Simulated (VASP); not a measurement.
# Ta2SiO3 (P6mm) in VASP: single point with PBE

Aim: the single point of Ta2SiO3 with PBE.

Everything below comes from runs of VASP 6.6.1. Logs are shortened: lines on timing, memory, paths and dates and some standing lists are left out, and cuts for length are marked.

### 1 The cell of the first run

It takes space group P6mm (No. 183, hexagonal). The conventional cell has a = 5.148 Å, b = 5.148 Å, c = 3.801 Å, α = 90.00°, β = 90.00°, γ = 120.00°. Within 2.5 Å of Ta (site symmetry 3m) lie 2 O at 1.87 to 1.93 Å. Si (site symmetry 6mm) has 2 O at 1.68 to 2.12 Å within 2.2 Å. Within 2.5 Å of O (site symmetry 3m) lie 2 Ta at 1.87 to 1.93 Å. O (site symmetry 6mm) has 2 Si at 1.68 to 2.12 Å within 2.2 Å.

The cell was generated, and may not be a known phase.

### 2 Single point, PBE

The input, INCAR:

```
SYSTEM = Ta2SiO3
PREC = Accurate
ENCUT = 700
EDIFF = 1E-6
ISMEAR = 0
SIGMA = 0.15
LREAL = .False.
LASPH = .True.
NELM = 120
ALGO = Normal
ISIF = 2
LWAVE = .False.
LCHARG = .False.
GGA = PE
NBANDS = 33
GGA_COMPAT = .False.
```

The input, KPOINTS:

```
Automatic mesh
0
Gamma
  3 3 3
  0 0 0
```

The input, POSCAR:

```
Ta2SiO3
1.0
    5.1478587616      0.0000000000      0.0000000000
   -2.5739293808      4.4581764626      0.0000000000
    0.0000000000      0.0000000000      3.8005919408
Ta Si O
2 1 3
Direct
    0.3333333333      0.6666666667      0.3705957842
    0.6666666667      0.3333333333      0.3705957842
    0.0000000000      0.0000000000      0.3263683894
    0.3333333333      0.6666666667      0.8634273741
    0.6666666667      0.3333333333      0.8634273741
    0.0000000000      0.0000000000     -0.1145210861
```

Potentials or basis: VASP PAW PBE potentials, release 64 (Ta_sv_GW, Si, O).

Launch:

```sh
> cat potpaw_PBE.64/Ta_sv_GW/POTCAR potpaw_PBE.64/Si/POTCAR potpaw_PBE.64/O/POTCAR > POTCAR
> mpirun -np 1 vasp_std > vasp.out
```

OUTCAR:

```text
SYSTEM = Ta2SiO3
   PREC = Accurate
   ENCUT = 700
   EDIFF = 1E-6
   ISMEAR = 0
   LREAL = .False.
   LASPH = .True.
   NELM = 120
   ISIF = 2
   GGA = PE

 ion  position               nearest neighbor table
   1  0.333  0.667  0.371-   4 1.87   4 1.93   2 2.97   2 2.97   2 2.97   3 2.98   3 2.98   3 2.98

   2  0.667  0.333  0.371-   5 1.87   5 1.93   1 2.97   1 2.97   1 2.97   3 2.98   3 2.98   3 2.98

   3  0.000  0.000  0.326-   6 1.68   6 2.12   2 2.98   1 2.98   1 2.98   2 2.98   2 2.98   1 2.98

   4  0.333  0.667  0.863-   1 1.87   1 1.93
   5  0.667  0.333  0.863-   2 1.87   2 1.93
   6  0.000  0.000  0.885-   3 1.68   3 2.12

  LATTYP: Found a hexagonal cell.
 ALAT       =     5.1478587616
 C/A-ratio  =     0.7382859781

  Lattice vectors:

 A1 = (   5.1478587616,   0.0000000000,   0.0000000000)
 A2 = (  -2.5739293808,   4.4581764626,   0.0000000000)
 A3 = (   0.0000000000,   0.0000000000,   3.8005919408)

Analysis of symmetry for initial positions (statically):
=====================================================================
 Subroutine PRICEL returns:
 Original cell was already a primitive cell.

 Routine SETGRP: Setting up the symmetry group for a
 hexagonal supercell.

 Subroutine GETGRP returns: Found 12 space group operations
 (whereof 12 operations were pure point group operations)
 out of a pool of 24 trial point group operations.

The static configuration has the point symmetry C_6v.

Analysis of symmetry for dynamics (positions and initial velocities):
=====================================================================
 Subroutine PRICEL returns:
 Original cell was already a primitive cell.

 Routine SETGRP: Setting up the symmetry group for a
 hexagonal supercell.

 Subroutine GETGRP returns: Found 12 space group operations
 (whereof 12 operations were pure point group operations)
 out of a pool of 24 trial point group operations.

The dynamic configuration has the point symmetry C_6v.

 Subroutine INISYM returns: Found 12 space group operations
 (whereof 12 operations are pure point group operations),
 and found     1 'primitive' translations

----------------------------------------------------------------------------------------

                                     Primitive cell
[... 79 lines left out ...]
   NELM   =    120;   NELMIN=  2; NELMDL= -5     # of ELM steps
   EDIFF  = 0.1E-05   stopping-criterion for ELM
   LREAL  =      F    real-space projection
   EDIFFG = 0.1E-04   stopping-criterion for IOM
   NSW    =      0    number of steps for IOM
   IBRION =     -1    ionic relax: 0-MD 1-quasi-New 2-CG
   NFREE  =      0    steps in history (QN), initial steepest desc. (CG)
   ISIF   =      2    stress and relaxation
   ISYM   =      2    0-nonsym 1-usesym 2-fastsym
   POTIM  = 0.5000    time-step for ionic-motion
   TEBEG  =    0.0;   TEEND  =   0.0 temperature during run
   PSTRESS=    0.0 pullay stress
   NELECT =      48.0000    total number of electrons
   NUPDOWN=      -1.0000    fix difference up-down
   EMIN   =  10.00;   EMAX   =-10.00  energy-range for DOS
   EFERMI =   0.00;   METHOD = LEGACY
   ISMEAR =     0;   SIGMA  =   0.15  broadening in eV -4-tet -1-fermi 0-gaus
   EFERMI_NEDOS =   21; number of points for ismear=-14 and -15
   IALGO  =     38    algorithm
   IMIX   =      4    mixing-type and parameters
     AMIX     =   0.40;   BMIX     =  1.00
     AMIX_MAG =   1.60;   BMIX_MAG =  1.00
  volume/ion in A,a.u.               =      14.54        98.10
  Fermi-wavevector in a.u.,A,eV,Ry     =   1.341560  2.535181 24.487549  1.799784
  Thomas-Fermi vector in A             =   2.469784
   LORBIT       =      0    0 simple, 1 ext, 2 COOP (PROOUT), +10 PAW based schemes
   GGA     = PE    functional components
   LHFCALC =     F    Hartree Fock is set to
   AEXX    =    0.0000 exact exchange contribution
   IVDW    =     0    specifies the selected vdW correction
   LEPSILON=     F    determine dielectric tensor
   LRPA    =     F    only Hartree local field effects (RPA)
 non-spin polarized calculation
 Gauss-broadening in eV      SIGMA  =   0.15
  energy-cutoff  :      700.00
  volume of cell :       87.22
 maximum number of plane-waves:      3681
 NGX is ok and might be reduce to    48

 number of electron      47.9999995 magnetization

 Free energy of the ion-electron system (eV)
  ---------------------------------------------------
  ext. energy  EPLUGINS =         0.00000000
  ---------------------------------------------------
  free energy    TOTEN  =       -56.11003479 eV

  energy without entropy =      -56.05331046  energy(sigma->0) =      -56.08167263

 E-fermi :   6.2336     XC(G=0): -11.0831

 val. band max:        6.2010938374   @ k =   0.0000   0.0000   0.0000
 cond. band min:       6.2926822903   @ k =   0.3333   0.3333   0.0000
 fundamental gap:      0.0915884529
 Fermi energy:         6.2336045443

 k-point     1 :       0.0000    0.0000    0.0000
  band No.  band energies     occupation
      1     -62.1943      2.00000
      2     -62.1496      2.00000
      3     -28.9116      2.00000
      4     -28.8319      2.00000
      5     -28.7109      2.00000
      6     -28.7109      2.00000
[... 205 lines left out ...]
     32      13.7083      0.00000
     33      14.0842      0.00000

------------------------ aborting loop because EDIFF is reached ----------------------------------------

  FORCE on cell =-STRESS in cart. coord.  units (eV):
  Direction    XX          YY          ZZ          XY          YZ          ZX
  --------------------------------------------------------------------------------------
  -------------------------------------------------------------------------------------
  Total       -0.2330296     -0.2330296      0.1990047      0.0000000      0.0000000      0.0000000
  in kB       -4.2804225     -4.2804225      3.6554325      0.0000000      0.0000000      0.0000000
  external PRESSURE =      -1.6351375 kB  Pullay stress =       0.0000000 kB

 VOLUME and BASIS-vectors are now :
 -----------------------------------------------------------------------------
  energy-cutoff  :      700.00
  volume of cell :       87.22
      direct lattice vectors                 reciprocal lattice vectors
     5.147858762  0.000000000  0.000000000     0.194255524  0.112153479  0.000000000
    -2.573929381  4.458176463  0.000000000     0.000000000  0.224306958  0.000000000
     0.000000000  0.000000000  3.800591941     0.000000000  0.000000000  0.263116908

 POSITION                                       TOTAL-FORCE (eV/Angst)
 -----------------------------------------------------------------------------------
     -0.00000      2.97212      1.40848         0.000000     -0.000000     -0.063370
      2.57393      1.48606      1.40848        -0.000000      0.000000     -0.063370
      0.00000      0.00000      1.24039        -0.000000      0.000000      0.124822
     -0.00000      2.97212      3.28154        -0.000000     -0.000000      0.071945
      2.57393      1.48606      3.28154         0.000000      0.000000      0.071945
      0.00000      0.00000      3.36534        -0.000000      0.000000     -0.141973
 -----------------------------------------------------------------------------------
    total drift:                                0.000000      0.000000      0.001798

  FREE ENERGIE OF THE ION-ELECTRON SYSTEM (eV)
  ---------------------------------------------------
  free  energy   TOTEN  =       -56.1100347934 eV

  energy  without entropy=      -56.0533104628  energy(sigma->0) =      -56.08167263
```

OSZICAR:

```text
N       E                     dE             d eps       ncg     rms          rms(c)
DAV:   1     0.463588773878E+03    0.46359E+03   -0.31309E+04   396   0.175E+03
DAV:   2    -0.326741348476E+02   -0.49626E+03   -0.47637E+03   492   0.395E+02
DAV:   3    -0.672758464924E+02   -0.34602E+02   -0.34181E+02   536   0.104E+02
[... 24 lines left out ...]
DAV:  28    -0.561100883000E+02    0.11136E-02   -0.16632E-03   455   0.204E-01    0.135E-01
DAV:  29    -0.561100697148E+02    0.18585E-04   -0.25085E-04   412   0.725E-02    0.265E-01
DAV:  30    -0.561100541583E+02    0.15556E-04   -0.19356E-05   427   0.220E-02    0.167E-01
DAV:  31    -0.561100351246E+02    0.19034E-04   -0.89068E-05   434   0.475E-02    0.148E-02
DAV:  32    -0.561100347934E+02    0.33119E-06   -0.98748E-06   351   0.134E-02
   1 F= -.56110035E+02 E0= -.56081673E+02  d E =-.567243E-01
```

Run time: 1.9 min. Hardware: 1 thread of Intel Xeon Platinum 8175M at 2.50GHz (Skylake/Cascade Lake), shared host; peak memory 0.29 GiB.

What came out:

```yaml
Free_energy: -56.1100 eV
Pressure: -0.2 GPa
Largest_force: 0.142 eV/Å
Band_gap_on_the_k_mesh: zero (bands 24 and 25 overlap by 0.29 eV)
```

Forces in eV/Å, atoms in the order of the input:
```
Ta   0.000  0.000 -0.063
Ta   0.000  0.000 -0.063
Si   0.000  0.000  0.125
O    0.000  0.000  0.072
O    0.000  0.000  0.072
O    0.000  0.000 -0.142
```

Stress tensor (GPa, compression positive):
```
-0.43  0.00  0.00
 0.00 -0.43  0.00
 0.00  0.00  0.37
```

Caveat: the k points lie up to 0.55 Å⁻¹ apart; spin-orbit coupling is left out, which moves the levels of the heavy elements.

The gap in the log of VASP goes by the Fermi energy; the results here count the filled bands.